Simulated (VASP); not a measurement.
K: relaxation of cell and atoms with PBEsol

Crystal: K.

```xyz
1
Lattice="4.2800 0.0000 0.0000 0.0000 4.2800 0.0000 0.0000 0.0000 4.2800" Properties=species:S:1:pos:R:3 pbc="T T T"
K     0.0000    0.0000    0.0000
```

This isn't the form of K at room conditions, which is bcc.

| Property | Result |
| --- | --- |
| Program | VASP 6.6.1 |
| Task | relaxation of cell and atoms |
| Functional | PBEsol |
| Potentials or basis | VASP PAW PBE potentials, release 64 (K_sv) |
| Cutoff | 500 eV |
| k mesh | 10 × 10 × 10 |
| Occupations | gaussian, width 0.05 eV |
| Spin | no spin polarisation |
| Target pressure | 10 GPa |
| Dipole correction | no |
| Further INCAR settings | ALGO = Normal; EDIFF = 1e-07; IBRION = 2; EDIFFG = -0.02; NSW = 60; ISIF = 3 |

The relaxed volume is 33.87 Å³/atom. The relaxed cell is a = 3.235 Å, b = 3.235 Å, c = 3.235 Å, α = 90.00°, β = 90.00°, γ = 90.00°, the space group after relaxing (to 0.1 Å) is Pm-3m (No. 221) and the energy change on relaxing (the run minimises the enthalpy) is +717.2 meV/atom. The ionic steps are 18, the pressure after relaxing is 10.0 GPa and the band gap on the k mesh is zero (an odd number of electrons rules out a gap without spin polarisation).

The path:
```
step  energy change (eV)  largest force (eV/Å)  pressure (GPa)  volume (Å³)
   1              0.0000                0.0000           -0.10        78.40
   2              0.6707                0.0000            9.42        34.64
   3              0.7055                0.0000            9.83        34.06
   4              0.7056                0.0000            9.83        34.06
   5              0.7058                0.0000            9.84        34.05
   6              0.7058                0.0000            9.84        34.05
   7              0.7059                0.0000            9.84        34.05
   8              0.7059                0.0000            9.84        34.05
   9              0.7059                0.0000            9.84        34.05
  10              0.7059                0.0000            9.84        34.05
  11              0.7059                0.0000            9.84        34.05
  12              0.7060                0.0000            9.84        34.05
  13              0.7062                0.0000            9.84        34.05
  14              0.7066                0.0000            9.84        34.04
  15              0.7073                0.0000            9.85        34.03
  16              0.7087                0.0000            9.87        34.01
  17              0.7115                0.0000            9.90        33.96
  18              0.7172                0.0000            9.96        33.87
```

Final structure:
```xyz
1
Lattice="3.2354 0.0000 0.0000 0.0000 3.2354 0.0000 0.0000 0.0000 3.2354" Properties=species:S:1:pos:R:3 pbc="T T T"
K     0.0000    0.0000    0.0000
```

Levels at points of the mesh, in eV from the Fermi level:
| k point | band 1 | band 2 | band 3 | band 4 | band 5 | band 6 | band 7 | band 8 |
| --- | --- | --- | --- | --- | --- | --- | --- | --- |
| (0.00, 0.00, 0.00) | -32.33 | -15.39 | -15.39 | -15.39 | -3.12 | 2.50 | 2.50 | 8.45 |
| (0.50, 0.00, 0.00) | -32.21 | -16.41 | -15.30 | -15.30 | 0.42 | 0.79 | 3.47 | 5.66 |
| (0.50, 0.50, 0.00) | -32.09 | -16.22 | -16.22 | -15.21 | -0.17 | 3.25 | 4.80 | 4.80 |
| (0.50, 0.50, 0.50) | -31.98 | -16.06 | -16.06 | -16.06 | 1.68 | 1.68 | 1.68 | 5.70 |

Run time: 2.7 min on 1 thread of Intel Xeon 8481C, on a shared host, peak memory 0.2 GiB.

Caveat: the cell is relaxed towards a set pressure, so the run minimises the enthalpy, not the energy; the volume moved by over 15 % at a fixed basis, so the end points are rough; the PAW data sets were made with another functional, which shifts forces and pressure a little.
